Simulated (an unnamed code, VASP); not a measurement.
One calculation of Hf2I3, two programs

```
Hf I
1.0
     4.91478    0.00000    0.00000
    -2.45739    4.25632    0.00000
     0.00000    0.00000    8.26450
Hf I
2 3
Direct
  0.33333 0.66667 0.08673
  0.66667 0.33333 0.91327
  0.00000 0.00000 0.00000
  0.33333 0.66667 0.72040
  0.66667 0.33333 0.27960
```

Alike in both runs: functional PBE; k mesh 12 × 12 × 6; occupations gaussian, width 0.1 eV; no spin polarisation.

The unnamed code relaxed the structure, and its values are those at the end. VASP's run is a single point on that final structure, the one shown.

|  | VASP | unnamed code |
| --- | --- | --- |
| version | VASP 6.6.1 | unnamed code |
| potentials or method | VASP PAW PBE potentials, release 64 (Hf_pv, I) | scalar-relativistic, plane waves, PAW |
| plane-wave cutoff (eV) | 520 | 420 |
| valence electrons in the cell | 41 | 103 |

|  | VASP | unnamed code | unnamed code less VASP |
| --- | --- | --- | --- |
| gap on the k mesh at the Fermi level (eV) | none | none | - |
| pressure (GPa) | -0.2 | 0.0 | +0.25 |
| rms of the force components (eV/Å) | 0.012 | 0.003 | -0.0091 |

A gap of «none» marks a metal or a gap that the smearing closes. The functional is the same, so the differences come from potentials, cutoffs and numerics. VASP's potentials hold 41 valence electrons a cell and the unnamed code's 103, so a difference there can come from the potentials and not from the codes.

Neither program's run includes spin-orbit coupling.

Run times:

|  | unnamed code | VASP |
| --- | --- | --- |
| wall time | 192 s | not given |
| run on | 1 thread | 1 core |
| processor | Intel Xeon 6975P-C (Granite Rapids) | AMD EPYC 9R45 (Zen 5) |
| launch command | `dft run input.yaml --threads 1 --pin off --max-ram 2560MiB --backend cpu --events-out ev --progress --plain --runs-dir out` | `mpirun -np 1 vasp_std > vasp.out` |

Each time is that of a single run on a shared host, so it is rough. The unnamed code's time covers its whole relaxation, of 6 steps. The unnamed code was a development build.
